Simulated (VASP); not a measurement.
# Hf2ZrS6 (P-3m1) in VASP: notebook, part 2 of 2

VASP 6.6.1. Earlier steps stand in the parts before.

### Step 3. Single point, PBE

This run uses another cell than the first one, of 25.48 Å³/atom.

Contents of INCAR:

```
SYSTEM = Hf2ZrS6
PREC = Accurate
ENCUT = 520
EDIFF = 1E-6
ISMEAR = 0
SIGMA = 0.1
LREAL = .False.
LASPH = .True.
NELM = 100
ALGO = Normal
ISIF = 2
LWAVE = .False.
LCHARG = .False.
GGA = PE
NBANDS = 44
```

Contents of KPOINTS:

```
Automatic mesh
0
Gamma
  6 6 1
  0 0 0
```

Contents of POSCAR:

```
Hf2ZrS6
1.0
    3.6650128753      0.0000000030      0.0000000000
   -1.8325064402      3.1739942537      0.0000000000
    0.0000000000      0.0000000000     19.7147198795
Zr Hf S
1 2 6
Direct
    0.0000000000      0.0000000000      0.5000000000
    0.0000000000      0.0000000000      0.8329161570
    0.0000000000      0.0000000000      0.1670838430
    0.6666666667      0.3333333333      0.0940841878
    0.6666666667      0.3333333333      0.4261020672
    0.6666666667      0.3333333333      0.7599188265
    0.3333333333      0.6666666667      0.9059158122
    0.3333333333      0.6666666667      0.2400811735
    0.3333333333      0.6666666667      0.5738979328
```

Potentials or basis: VASP PAW PBE potentials, release 64 (Zr_sv, Hf_pv, S).

Command:

```sh
$ cat potpaw_PBE.64/Zr_sv/POTCAR potpaw_PBE.64/Hf_pv/POTCAR potpaw_PBE.64/S/POTCAR > POTCAR
$ mpirun -np 1 vasp_std > vasp.out
```

OUTCAR:

```text
SYSTEM = Hf2ZrS6
   PREC = Accurate
   ENCUT = 520
   EDIFF = 1E-6
   ISMEAR = 0
   LREAL = .False.
   LASPH = .True.
   NELM = 100
   ISIF = 2
   GGA = PE

 ion  position               nearest neighbor table
   1  0.000  0.000  0.500-   5 2.57   9 2.57   9 2.57   5 2.57   5 2.57   9 2.57
   2  0.000  0.000  0.833-   6 2.56   6 2.56   6 2.56   7 2.56   7 2.56   7 2.56
   3  0.000  0.000  0.167-   8 2.56   8 2.56   8 2.56   4 2.56   4 2.56   4 2.56
   4  0.667  0.333  0.094-   3 2.56   3 2.56   3 2.56
   5  0.667  0.333  0.426-   1 2.57   1 2.57   1 2.57
   6  0.667  0.333  0.760-   2 2.56   2 2.56   2 2.56
   7  0.333  0.667  0.906-   2 2.56   2 2.56   2 2.56
   8  0.333  0.667  0.240-   3 2.56   3 2.56   3 2.56
   9  0.333  0.667  0.574-   1 2.57   1 2.57   1 2.57

  LATTYP: Found a hexagonal cell.
 ALAT       =     3.6650128753
 C/A-ratio  =     5.3791679730

  Lattice vectors:

 A1 = (   3.6650128753,   0.0000000030,   0.0000000000)
 A2 = (  -1.8325064402,   3.1739942537,   0.0000000000)
 A3 = (   0.0000000000,   0.0000000000,  19.7147198795)

Analysis of symmetry for initial positions (statically):
=====================================================================
 Subroutine PRICEL returns:
 Original cell was already a primitive cell.

 Routine SETGRP: Setting up the symmetry group for a
 hexagonal supercell.

 Subroutine GETGRP returns: Found 12 space group operations
 (whereof 12 operations were pure point group operations)
 out of a pool of 24 trial point group operations.

The static configuration has the point symmetry D_3d.

Analysis of symmetry for dynamics (positions and initial velocities):
=====================================================================
 Subroutine PRICEL returns:
 Original cell was already a primitive cell.

 Routine SETGRP: Setting up the symmetry group for a
 hexagonal supercell.

 Subroutine GETGRP returns: Found 12 space group operations
[... 124 lines left out ...]
   GGA     = PE    functional components
   LHFCALC =     F    Hartree Fock is set to
   AEXX    =    0.0000 exact exchange contribution
   IVDW    =     0    specifies the selected vdW correction
   LEPSILON=     F    determine dielectric tensor
   LRPA    =     F    only Hartree local field effects (RPA)
 non-spin polarized calculation
 Gauss-broadening in eV      SIGMA  =   0.10
  energy-cutoff  :      520.00
  volume of cell :      229.34
 maximum number of plane-waves:      6201
 NGX is ok and might be reduce to    28

 number of electron      68.0000002 magnetization

 Free energy of the ion-electron system (eV)
  ---------------------------------------------------
  ext. energy  EPLUGINS =         0.00000000
  ---------------------------------------------------
  free energy    TOTEN  =       -67.26909189 eV

  energy without entropy =      -67.26909189  energy(sigma->0) =      -67.26909189

 E-fermi :   2.9590     XC(G=0):  -8.8564

 val. band max:        2.4329289627   @ k =   0.0000   0.0000   0.0000
 cond. band min:       3.5551555658   @ k =   0.5000   0.0000   0.0000
 fundamental gap:      1.1222266031
 Fermi energy:         2.9589914670

 k-point     1 :       0.0000    0.0000    0.0000
  band No.  band energies     occupation
      1     -46.4570      2.00000
      2     -28.2859      2.00000
      3     -28.2859      2.00000
      4     -28.1752      2.00000
      5     -28.1752      2.00000
      6     -28.1752      2.00000
[... 318 lines left out ...]
     43       6.0901      0.00000
     44       7.7426      0.00000

------------------------ aborting loop because EDIFF is reached ----------------------------------------

  FORCE on cell =-STRESS in cart. coord.  units (eV):
  Direction    XX          YY          ZZ          XY          YZ          ZX
  --------------------------------------------------------------------------------------
  -------------------------------------------------------------------------------------
  Total       -0.4428032     -0.4428032     -0.2400552     -0.0000000     -0.0000000      0.0000000
  in kB       -3.0934929     -3.0934929     -1.6770636     -0.0000000     -0.0000000      0.0000000
  external PRESSURE =      -2.6213498 kB  Pullay stress =       0.0000000 kB

 VOLUME and BASIS-vectors are now :
 -----------------------------------------------------------------------------
  energy-cutoff  :      520.00
  volume of cell :      229.34
      direct lattice vectors                 reciprocal lattice vectors
     3.665012875  0.000000003  0.000000000     0.272850337  0.157530216  0.000000000
    -1.832506440  3.173994254  0.000000000    -0.000000000  0.315060432  0.000000000
     0.000000000  0.000000000 19.714719879     0.000000000  0.000000000  0.050723521

 POSITION                                       TOTAL-FORCE (eV/Angst)
 -----------------------------------------------------------------------------------
      0.00000      0.00000      9.85736        -0.000000      0.000000     -0.000000
      0.00000      0.00000     16.42071        -0.000000     -0.000000      0.000561
      0.00000      0.00000      3.29401        -0.000000      0.000000     -0.000561
      1.83251      1.05800      1.85484         0.000000     -0.000000      0.064640
      1.83251      1.05800      8.40048         0.000000      0.000000     -0.003051
      1.83251      1.05800     14.98159        -0.000000     -0.000000      0.064343
     -0.00000      2.11600     17.85988        -0.000000      0.000000     -0.064640
     -0.00000      2.11600      4.73313         0.000000      0.000000     -0.064343
     -0.00000      2.11600     11.31424        -0.000000     -0.000000      0.003051
 -----------------------------------------------------------------------------------
    total drift:                               -0.000000     -0.000000      0.000000

  FREE ENERGIE OF THE ION-ELECTRON SYSTEM (eV)
  ---------------------------------------------------
  free  energy   TOTEN  =       -67.2690918913 eV

  energy  without entropy=      -67.2690918913  energy(sigma->0) =      -67.26909189
```

It took 94 s on 1 thread of Intel Xeon Platinum 8259CL at 2.50GHz (Skylake/Cascade Lake), shared host; peak memory 0.36 GiB.

What came out:

```
Free energy            : -67.2691 eV
Pressure               : -0.3 GPa
Largest force          : 0.065 eV/Å
Band gap on the k mesh : 1.12 eV (least direct gap 1.68 eV)
```

Forces in eV/Å, atoms in the order of the input:
```
Zr   0.000  0.000  0.000
Hf   0.000  0.000  0.001
Hf   0.000  0.000 -0.001
S    0.000  0.000  0.065
S    0.000  0.000 -0.003
S    0.000  0.000  0.064
S    0.000  0.000 -0.065
S    0.000  0.000 -0.064
S    0.000  0.000  0.003
```

Levels at points of the mesh, in eV from the valence-band top:
```tsv
k point	band 32	band 33	band 34	band 35	band 36	band 37
(0.00, 0.00, 0.00)	-0.03	0.00	0.00	1.68	1.68	2.06
(0.50, 0.00, 0.00)	-1.08	-1.06	-0.92	1.12	1.31	1.36
```

Caveat: spin-orbit coupling is left out, which moves the levels of the heavy elements; this functional lacks dispersion, which binds layers or chains, so the pressure and a relaxed spacing across them are unreliable. A k mesh can miss the band edges.
